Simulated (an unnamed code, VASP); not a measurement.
# Two plane-wave programs on PC4

```
P C
1.0
    -2.57455    2.57455    2.57455
     2.57455   -2.57455    2.57455
     2.57455    2.57455   -2.57455
P C
1 4
Direct
  0.00000 0.00000 0.00000
  0.00000 0.00000 0.50000
  0.50000 0.00000 0.00000
  0.50000 0.50000 0.50000
  0.00000 0.50000 0.00000
```

Change from the starting cell: species swapped into the NiHg4 type (Im-3m, No. 229).

Alike in both runs: task relaxation of cell and atoms; functional PBE; k mesh 6 × 6 × 6; occupations gaussian, width 0.1 eV; no spin polarisation.

```csv
,VASP,unnamed code
version,VASP 6.6.1,unnamed code
potentials or method,"VASP PAW PBE potentials, release 64 (P, C), cutoff 600 eV","scalar-relativistic, plane waves, PAW"
valence electrons in the cell,21,21
```

VASP gave:

| Quantity | Value |
| --- | --- |
| gap on the k mesh at the Fermi level, each at its own relaxed structure (eV) | none |
| relaxed volume (Å³/atom) | 8.19 |
| relaxed cell length with the largest relative difference (Å) | 3.761 |

**Question.** Estimate the unnamed code's values.

**Answer.** gap on the k mesh at the Fermi level, each at its own relaxed structure (eV): none; relaxed volume (Å³/atom): 8.26; relaxed cell length with the largest relative difference (Å): 3.772.

A gap of «none» marks a metal or a gap that the smearing closes.

Noted on VASP's run: the volume moved by over 15 %.

Cost of the runs:

- unnamed code: 19 s of wall time on 1 thread of an Intel Xeon at 2.5 GHz (Skylake/Cascade Lake), started by `dft run input.yaml --threads 1 --pin off --max-ram 2560MiB --backend cpu --events-out ev --progress --plain --runs-dir out`.

Each time is that of a single run on a host shared with other jobs, which can slow it. The unnamed code's time covers its whole relaxation, of 8 steps. The unnamed code was a development build.
